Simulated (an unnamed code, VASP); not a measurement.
# One calculation of BaTiO3, two programs

```xyz
15
Lattice="-3.9940 0.0000 0.0000 0.0000 -3.9940 0.0000 -1.5976 0.0000 11.9823" Properties=species:S:1:pos:R:3 pbc="T T T"
Ba    0.0000   -3.9940   10.9836
Ba    0.0000   -3.9940    2.9954
Ba    0.0000   -3.9940    6.9895
Ti   -1.9970   -1.9970    0.9983
Ti   -1.9970   -1.9970    4.9924
Ti   -1.9970   -1.9970    8.9865
O    -1.9970   -1.9970    2.9954
O    -1.9970   -1.9970    6.9895
O    -1.9970   -1.9970   10.9836
O    -1.9970    0.0000    0.9983
O    -1.9970    0.0000    4.9924
O    -1.9970    0.0000    8.9865
O    -3.9940   -1.9970    0.9983
O    -3.9940   -1.9970    4.9924
O    -3.9940   -1.9970    8.9865
```

Alike in both runs: task single point; functional r2SCAN; k mesh 7 × 7 × 3; occupations gaussian, width 0.05 eV; no spin polarisation.

|  | VASP | unnamed code |
| --- | --- | --- |
| version | VASP 6.6.1 | unnamed code |
| potentials or method | VASP PAW PBE potentials, release 64 (Ba_sv, Ti_sv, O) | scalar-relativistic, plane waves, PAW |
| plane-wave cutoff (eV) | 520 | 500 |
| valence electrons in the cell | 120 | 120 |

|  | VASP | unnamed code | unnamed code less VASP |
| --- | --- | --- | --- |
| gap on the k mesh at the Fermi level (eV) | 0.32 | 0.30 | -0.027 |
| least direct gap on the mesh (eV) | 0.32 | 0.30 | -0.027 |
| pressure (GPa) | 8.9 | 6.1 | -2.81 |
| traceless stress, the component that is largest in VASP (GPa) | 15.95 | 14.10 | -1.854 |
| rms of the force components (eV/Å) | 2.386 | 2.106 | -0.2802 |

VASP's potentials were made for PBE, not for r2SCAN. Atom by atom the forces differ by 0.332 eV/Å (rms over components). The functional is the same, so the differences come from potentials, cutoffs and numerics.

Neither program's run includes spin-orbit coupling.

Run times:

|  | VASP | unnamed code |
| --- | --- | --- |
| wall time | not given | 95 s |
| run on | 1 core | 2 threads |
| processor | virtual AMD Turin | Arm Neoverse V1 |
| launch command | `mpirun -np 1 vasp_std > vasp.out` | `dft run input.yaml --threads 2 --pin off --max-ram 5120MiB --backend cpu --events-out ev --progress --plain --runs-dir out` |

Each run was timed once on a shared host, so it is rough. A time includes anything else that the run computed. The unnamed code was a development build. These times show the scale of the cost.
